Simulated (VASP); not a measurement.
# Fe (Im-3m) in VASP: further runs

Fe is run at these levels: r2SCAN; tasks: single point.

Everything below comes from runs of VASP 6.6.1. Logs are shortened: lines on timing, memory, paths and dates and some standing lists are left out, and cuts for length are marked.

## Step 1: The cell of the first run

The structure is cubic, space group Im-3m (No. 229). Conventional cell: a = 2.616 Å, b = 2.616 Å, c = 2.616 Å, α = 90.00°, β = 90.00°, γ = 90.00°. Fe (site symmetry m-3m) has 14 Fe at 2.27 to 2.62 Å within 3.0 Å.

## Step 2: Single point, r2SCAN (volume scaled by 0.88)

The input, POSCAR:

```
Fe
1.0
   -1.3080727857      1.3080727857      1.3080727857
    1.3080727857     -1.3080727857      1.3080727857
    1.3080727857      1.3080727857     -1.3080727857
Fe
1
Direct
    0.0000000000      0.0000000000      0.0000000000
```

The input, INCAR.step1:

```
SYSTEM = Fe
  PREC = Accurate
  ENCUT = 520
  ISMEAR = -1
  SIGMA = 0.1
  LREAL = .FALSE.
  LASPH = .TRUE.
  NELM = 60
  NBANDS = 10
  GGA = PE
  ALGO = Normal
  EDIFF = 1E-4
  LWAVE = .TRUE.
  LCHARG = .FALSE.
```

The input, INCAR.step2:

```
SYSTEM = Fe
  PREC = Accurate
  ENCUT = 520
  EDIFF = 1E-6
  ISMEAR = -1
  SIGMA = 0.1
  LREAL = .FALSE.
  LASPH = .TRUE.
  NELM = 60
  ALGO = Normal
  ISIF = 2
  LWAVE = .FALSE.
  LCHARG = .FALSE.
  METAGGA = R2SCAN
  LMIXTAU = .TRUE.
  NBANDS = 10
  ISTART = 1
```

The input, KPOINTS:

```
Automatic mesh
0
G
  26 26 26
  0 0 0
```

Potentials or basis: VASP PAW PBE potentials, release 64 (Fe).

On the command line:

```
$ cat potpaw_PBE.64/Fe/POTCAR > POTCAR
$ cp INCAR.step1 INCAR
$ mpirun -np 1 vasp_std > vasp.out
$ cp INCAR.step2 INCAR
$ mpirun -np 1 vasp_std > vasp.out
```

OUTCAR:

```text
SYSTEM = Fe
   PREC = Accurate
   ENCUT = 520
   EDIFF = 1E-6
   ISMEAR = -1
   LREAL = .FALSE.
   LASPH = .TRUE.
   NELM = 60
   ISIF = 2
   METAGGA = R2SCAN
   ISTART = 1

 ion  position               nearest neighbor table
   1  0.000  0.000  0.000-

  LATTYP: Found a body centered cubic cell.
 ALAT       =     2.6161455714

  Lattice vectors:

 A1 = (  -1.3080727857,   1.3080727857,   1.3080727857)
 A2 = (   1.3080727857,  -1.3080727857,   1.3080727857)
 A3 = (   1.3080727857,   1.3080727857,  -1.3080727857)

Analysis of symmetry for initial positions (statically):
=====================================================================
 Subroutine PRICEL returns:
 Original cell was already a primitive cell.

 Routine SETGRP: Setting up the symmetry group for a
 body centered cubic supercell.

 Subroutine GETGRP returns: Found 48 space group operations
 (whereof 48 operations were pure point group operations)
 out of a pool of 48 trial point group operations.

The static configuration has the point symmetry O_h .

Analysis of symmetry for dynamics (positions and initial velocities):
=====================================================================
 Subroutine PRICEL returns:
 Original cell was already a primitive cell.

 Routine SETGRP: Setting up the symmetry group for a
 body centered cubic supercell.

 Subroutine GETGRP returns: Found 48 space group operations
 (whereof 48 operations were pure point group operations)
 out of a pool of 48 trial point group operations.

The dynamic configuration has the point symmetry O_h .

 Subroutine INISYM returns: Found 48 space group operations
 (whereof 48 operations are pure point group operations),
 and found     1 'primitive' translations

----------------------------------------------------------------------------------------

                                     Primitive cell

  volume of cell :       8.9527

  direct lattice vectors                    reciprocal lattice vectors
    -1.308072786  1.308072786  1.308072786     0.000000000  0.382241727  0.382241727
     1.308072786 -1.308072786  1.308072786     0.382241727  0.000000000  0.382241727
     1.308072786  1.308072786 -1.308072786     0.382241727  0.382241727  0.000000000

  length of vectors
     2.265648525  2.265648525  2.265648525     0.540571434  0.540571434  0.540571434

  position of ions in fractional coordinates (direct lattice)
     0.000000000  0.000000000  0.000000000

  ion indices of the primitive-cell ions
   primitive index   ion index
                 1           1

----------------------------------------------------------------------------------------

 KPOINTS: Automatic mesh

Automatic generation of k-mesh.
 Grid dimensions read from file:
 generate k-points for:   26   26   26

 Generating k-lattice:

  Cartesian coordinates                     Fractional coordinates (reciprocal lattice)
     0.000000000  0.014701605  0.014701605     0.038461538  0.000000000  0.000000000
     0.014701605  0.000000000  0.014701605     0.000000000  0.038461538  0.000000000
     0.014701605  0.014701605  0.000000000     0.000000000  0.000000000  0.038461538

  Length of vectors
     0.020791209  0.020791209  0.020791209

  Shift w.r.t. Gamma in fractional coordinates (k-lattice)
     0.000000000  0.000000000  0.000000000

 Subroutine IBZKPT returns following result:
 ===========================================

 Found    511 irreducible k-points:

 Following reciprocal coordinates:
            Coordinates               Weight
  0.000000  0.000000  0.000000      1.000000
  0.038462  0.000000  0.000000     12.000000
  0.076923  0.000000  0.000000     12.000000
  0.115385  0.000000  0.000000     12.000000
  0.153846  0.000000  0.000000     12.000000
  0.192308  0.000000  0.000000     12.000000
[... 16 lines left out ...]
  0.346154  0.038462  0.000000     48.000000
  0.384615  0.038462  0.000000     48.000000
 [... further k-points ...]
   k-points           NKPTS =    511   k-points in BZ     NKDIM =    511   number of bands    NBANDS=     10
   number of dos      NEDOS =    301   number of ions     NIONS =      1
   total plane-waves  NPLWV =   5832
   dimension x,y,z NGX =    18 NGY =   18 NGZ =   18
   dimension x,y,z NGXF=    36 NGYF=   36 NGZF=   36
   ions per type =               1
   NGX,Y,Z   is equivalent  to a cutoff of  13.21, 13.21, 13.21 a.u.
   NGXF,Y,Z  is equivalent  to a cutoff of  26.42, 26.42, 26.42 a.u.
 SYSTEM =  Fe
   PREC   = accura    normal or accurate (medium, high low for compatibility)
   ISTART =      1    job   : 0-new  1-cont  2-samecut
   ICHARG =      0    charge: 1-file 2-atom 10-const
   ISPIN  =      1    spin polarized calculation?
   LNONCOLLINEAR =      F non collinear calculations
   LSORBIT =      F    spin-orbit coupling
   LASPH  =      T    aspherical Exc in radial PAW
   ENCUT  =  520.0 eV  38.22 Ry    6.18 a.u.   4.21  4.21  4.21*2*pi/ulx,y,z
   NELM   =     60;   NELMIN=  2; NELMDL=  0     # of ELM steps
   EDIFF  = 0.1E-05   stopping-criterion for ELM
   LREAL  =      F    real-space projection
   EDIFFG = 0.1E-04   stopping-criterion for IOM
   NSW    =      0    number of steps for IOM
   IBRION =     -1    ionic relax: 0-MD 1-quasi-New 2-CG
   NFREE  =      0    steps in history (QN), initial steepest desc. (CG)
   ISIF   =      2    stress and relaxation
   ISYM   =      2    0-nonsym 1-usesym 2-fastsym
   POTIM  = 0.5000    time-step for ionic-motion
   TEBEG  =    0.0;   TEEND  =   0.0 temperature during run
   PSTRESS=    0.0 pullay stress
   NELECT =       8.0000    total number of electrons
   NUPDOWN=      -1.0000    fix difference up-down
   EMIN   =  10.00;   EMAX   =-10.00  energy-range for DOS
   EFERMI =   0.00;   METHOD = LEGACY
   ISMEAR =    -1;   SIGMA  =   0.10  broadening in eV -4-tet -1-fermi 0-gaus
   EFERMI_NEDOS =   21; number of points for ismear=-14 and -15
   IALGO  =     38    algorithm
   IMIX   =      4    mixing-type and parameters
     AMIX     =   0.40;   BMIX     =  1.00
     AMIX_MAG =   1.60;   BMIX_MAG =  1.00
  volume/ion in A,a.u.               =       8.95        60.42
  Fermi-wavevector in a.u.,A,eV,Ry     =   1.576835  2.979786 33.829643  2.486409
  Thomas-Fermi vector in A             =   2.677608
   LORBIT       =      0    0 simple, 1 ext, 2 COOP (PROOUT), +10 PAW based schemes
   METAGGA = R2SCAN    functional components
   LHFCALC =     F    Hartree Fock is set to
   AEXX    =    0.0000 exact exchange contribution
   IVDW    =     0    specifies the selected vdW correction
   LEPSILON=     F    determine dielectric tensor
   LRPA    =     F    only Hartree local field effects (RPA)
 non-spin polarized calculation
  energy-cutoff  :      520.00
  volume of cell :        8.95
 maximum number of plane-waves:       250
 NGX is ok and might be reduce to    18
   NGX =  9   NGY =  9   NGZ =  9

 number of electron       7.9999994 magnetization

 Free energy of the ion-electron system (eV)
  ---------------------------------------------------
  ext. energy  EPLUGINS =         0.00000000
  ---------------------------------------------------
  free energy    TOTEN  =       -13.16911923 eV

  energy without entropy =      -13.09120618  energy(sigma->0) =      -13.13016270

 E-fermi :   8.5462     XC(G=0): -15.9279

 val. band max:        8.5400421508   @ k =   0.3462   0.1923   0.0385
 cond. band min:       8.5469834277   @ k =  -0.4231  -0.4615   0.2308
 fundamental gap:      0.0069412770
 Fermi energy:         8.5461534812

 k-point     1 :       0.0000    0.0000    0.0000
  band No.  band energies     occupation
      1      -1.8504      2.00000
      2       6.1530      2.00000
      3       6.1530      2.00000
      4       6.1530      2.00000
      5       8.5161      1.14939
      6       8.5161      1.14938
      7      37.0514      0.00000
      8      37.0514      0.00000
      9      37.0514      0.00000
     10      44.1690      0.00000

 k-point     2 :       0.0385    0.0000    0.0000
  band No.  band energies     occupation
      1      -1.7723      2.00000
      2       6.1256      2.00000
      3       6.1499      2.00000
      4       6.2026      2.00000
      5       8.4856      1.29393
      6       8.5182      1.13885
      7      36.6607      0.00000
      8      36.9815      0.00000
      9      37.0479      0.00000
     10      43.9972      0.00000

 k-point     3 :       0.0769    0.0000    0.0000
  band No.  band energies     occupation
      1      -1.5407      2.00000
      2       6.0455      2.00000
      3       6.1370      2.00000
      4       6.3494      2.00000
      5       8.4032      1.61375
      6       8.5250      1.10529
      7      35.6477      0.00000
      8      36.7429      0.00000
      9      37.0382      0.00000
     10      43.6773      0.00000

 k-point     4 :       0.1154    0.0000    0.0000
  band No.  band energies     occupation
      1      -1.1646      2.00000
      2       5.9186      2.00000
      3       6.1053      2.00000
      4       6.5884      2.00000
      5       8.2941      1.85118
      6       8.5374      1.04367
      7      34.2569      0.00000
      8      36.2817      0.00000
      9      37.0237      0.00000
     10      43.5276      0.00000
[... 222 lines left out ...]
 k-point    22 :       0.3077    0.0385    0.0000
  band No.  band energies     occupation
      1       2.0025      2.00000
      2       4.8741      2.00000
      3       6.2573      2.00000
      4       8.2581      1.89371
      5       8.7665      0.19884
      6       9.0549      0.01227
      7      24.3705      0.00000
      8      31.3875      0.00000
      9      36.1337      0.00000
     10      37.6232      0.00000

 k-point    23 :       0.3462    0.0385    0.0000
  band No.  band energies     occupation
      1       2.2338      2.00000
      2       4.7152      2.00000
      3       6.8118      2.00000
      4       8.3554      1.74145
      5       8.8295      0.11111
      6       9.5237      0.00011
      7      22.6445      0.00000
      8      30.7331      0.00000
      9      35.3654      0.00000
     10      37.4415      0.00000

 k-point    24 :       0.3846    0.0385    0.0000
  band No.  band energies     occupation
      1       2.3147      2.00000
      2       4.5894      2.00000
      3       7.4742      1.99996
      4       8.4416      1.47974
      5       8.9136      0.04948
      6       9.9397      0.00000
      7      21.1158      0.00000
      8      30.2193      0.00000
      9      34.6903      0.00000
     10      37.3611      0.00000

 [... further k-points ...]
[... 5 lines left out ...]
  --------------------------------------------------------------------------------------
  -------------------------------------------------------------------------------------
  Total        2.8713011      2.8713011      2.8713011      0.0000000     -0.0000000      0.0000000
  in kB      513.8467361    513.8467361    513.8467361      0.0000000     -0.0000000      0.0000000
  external PRESSURE =     513.8467361 kB  Pullay stress =       0.0000000 kB

 VOLUME and BASIS-vectors are now :
 -----------------------------------------------------------------------------
  energy-cutoff  :      520.00
  volume of cell :        8.95
      direct lattice vectors                 reciprocal lattice vectors
    -1.308072786  1.308072786  1.308072786     0.000000000  0.382241727  0.382241727
     1.308072786 -1.308072786  1.308072786     0.382241727  0.000000000  0.382241727
     1.308072786  1.308072786 -1.308072786     0.382241727  0.382241727  0.000000000

 POSITION                                       TOTAL-FORCE (eV/Angst)
 -----------------------------------------------------------------------------------
      0.00000      0.00000      0.00000         0.000000     -0.000000     -0.000000
 -----------------------------------------------------------------------------------
    total drift:                                0.000000     -0.000000      0.000000

  FREE ENERGIE OF THE ION-ELECTRON SYSTEM (eV)
  ---------------------------------------------------
  free  energy   TOTEN  =       -13.1691192261 eV

  energy  without entropy=      -13.0912061759  energy(sigma->0) =      -13.13016270
```

Wall time 1.9 min (1 thread of AMD EPYC 9R45 (Zen 5), shared host); peak memory 0.13 GiB.

Results:

```yaml
Free_energy: -13.1691 eV
Pressure: 51.4 GPa
Band_gap_on_the_k_mesh: zero (band 4 reaches 9.80 eV, above the bottom of band 5 at 7.11 eV)
```

Caveat: the PAW data sets were made with another functional, which shifts forces and pressure a little; the run has no spin polarisation. Spin polarisation is off, so any magnetic state and its effect on volume and gap are missing.

## Step 3: Single point, r2SCAN (volume scaled by 0.92)

The input, POSCAR:

```
Fe
1.0
   -1.3275991389      1.3275991389      1.3275991389
    1.3275991389     -1.3275991389      1.3275991389
    1.3275991389      1.3275991389     -1.3275991389
Fe
1
Direct
    0.0000000000      0.0000000000      0.0000000000
```

The input, INCAR.step1:

```
ALGO = Normal
EDIFF = 1E-4
ENCUT = 520
GGA = PE
ISMEAR = -1
LASPH = True
LCHARG = False
LREAL = False
LWAVE = True
NBANDS = 10
NELM = 80
PREC = Accurate
SIGMA = 0.1
```

The input, INCAR.step2:

```
ALGO = Normal
EDIFF = 1E-6
ENCUT = 520
ISIF = 2
ISMEAR = -1
ISTART = 1
LASPH = True
LCHARG = True
LELF = True
LMIXTAU = True
LREAL = False
LVHAR = True
LWAVE = False
METAGGA = R2SCAN
NBANDS = 10
NELM = 80
PREC = Accurate
SIGMA = 0.1
```

The input, KPOINTS:

```
k-points
0
Gamma
  26 26 26
```

Potentials or basis: VASP PAW PBE potentials, release 64 (Fe).

On the command line:

```
$ cat potpaw_PBE.64/Fe/POTCAR > POTCAR
$ cp INCAR.step1 INCAR
$ mpirun -np 1 vasp_std > vasp.out
$ cp INCAR.step2 INCAR
$ mpirun -np 1 vasp_std > vasp.out
```

It took 1.9 min on 1 thread of AMD EPYC 9R45 (Zen 5), shared host; peak memory 0.13 GiB.

The run converged. Its results:

```yaml
Free_energy: -13.2722 eV
Pressure: 30.5 GPa
Band_gap_on_the_k_mesh: zero (band 4 reaches 9.14 eV, above the bottom of band 5 at 6.65 eV)
```

Levels at points of the mesh, in eV from the Fermi level:
| k point | band 1 | band 2 | band 3 | band 4 | band 5 | band 6 | band 7 | band 8 |
| --- | --- | --- | --- | --- | --- | --- | --- | --- |
| (0.00, 0.00, 0.00) | -10.12 | -2.25 | -2.25 | -2.25 | -0.02 | -0.02 | 28.04 | 28.04 |
| (0.50, 0.00, 0.00) | -5.94 | -3.85 | -0.06 | 0.31 | 0.40 | 1.55 | 10.07 | 20.91 |
| (0.50, 0.50, 0.50) | -5.73 | -5.73 | 1.17 | 1.17 | 1.17 | 12.04 | 12.04 | 12.04 |

Caveat: the PAW data sets were made with another functional, which shifts forces and pressure a little; the run has no spin polarisation. Spin polarisation is off, so any magnetic state and its effect on volume and gap are missing.

## Step 4: Single point, r2SCAN (volume scaled by 0.96)

The input, POSCAR:

```
Fe
1.0
   -1.3465674036      1.3465674036      1.3465674036
    1.3465674036     -1.3465674036      1.3465674036
    1.3465674036      1.3465674036     -1.3465674036
Fe
1
Direct
    0.0000000000      0.0000000000      0.0000000000
```

The input, INCAR.step1:

```
SYSTEM = Fe
PREC     = Accurate       ! precision mode
ENCUT    = 520            ! plane-wave cutoff, eV
ISMEAR   = -1             ! smearing method
SIGMA    = 0.1            ! smearing width, eV
LREAL    = .FALSE.        ! projectors in reciprocal space
LASPH    = .TRUE.         ! aspherical terms in the spheres
NELM     = 60             ! most SCF steps
NBANDS   = 10             ! bands
GGA      = PE             ! functional
ALGO     = Normal         ! electronic algorithm
EDIFF    = 1E-4           ! SCF threshold, eV
LWAVE    = .TRUE.         ! write WAVECAR
LCHARG   = .FALSE.        ! write CHGCAR
```

The input, INCAR.step2:

```
SYSTEM = Fe
PREC     = Accurate       ! precision mode
ENCUT    = 520            ! plane-wave cutoff, eV
EDIFF    = 1E-6           ! SCF threshold, eV
ISMEAR   = -1             ! smearing method
SIGMA    = 0.1            ! smearing width, eV
LREAL    = .FALSE.        ! projectors in reciprocal space
LASPH    = .TRUE.         ! aspherical terms in the spheres
NELM     = 60             ! most SCF steps
ALGO     = Normal         ! electronic algorithm
ISIF     = 2              ! what is computed and relaxed
LWAVE    = .FALSE.        ! write WAVECAR
LCHARG   = .FALSE.        ! write CHGCAR
METAGGA  = R2SCAN         ! meta-GGA
LMIXTAU  = .TRUE.       
NBANDS   = 10             ! bands
ISTART   = 1
```

The input, KPOINTS:

```
Automatic mesh
0
G
  26 26 26
  0 0 0
```

On the command line:

```
$ cat potpaw_PBE.64/Fe/POTCAR > POTCAR
$ cp INCAR.step1 INCAR
$ mpirun -np 1 vasp_std > vasp.out
$ cp INCAR.step2 INCAR
$ mpirun -np 1 vasp_std > vasp.out
```

It took 1.9 min on 1 thread of AMD EPYC 9R45 (Zen 5), shared host; peak memory 0.14 GiB.

Results (log left out):

* Free energy: -13.3279 eV
* Pressure: 13.9 GPa
* Band gap on the k mesh: zero (band 4 reaches 8.54 eV, above the bottom of band 5 at 6.22 eV)

Levels at points of the mesh, in eV from the Fermi level:
```tsv
k point	band 2	band 3	band 4	band 5	band 6	band 7
(0.00, 0.00, 0.00)	-2.13	-2.13	-2.13	-0.01	-0.01	27.60
(0.50, 0.00, 0.00)	-3.63	-0.06	0.29	0.37	1.45	9.60
(0.50, 0.50, 0.50)	-5.38	1.09	1.09	1.09	11.66	11.66
```

Caveat: the PAW data sets were made with another functional, which shifts forces and pressure a little; the run has no spin polarisation. Spin polarisation is off, so any magnetic state and its effect on volume and gap are missing.

[end of part 1 of 2]
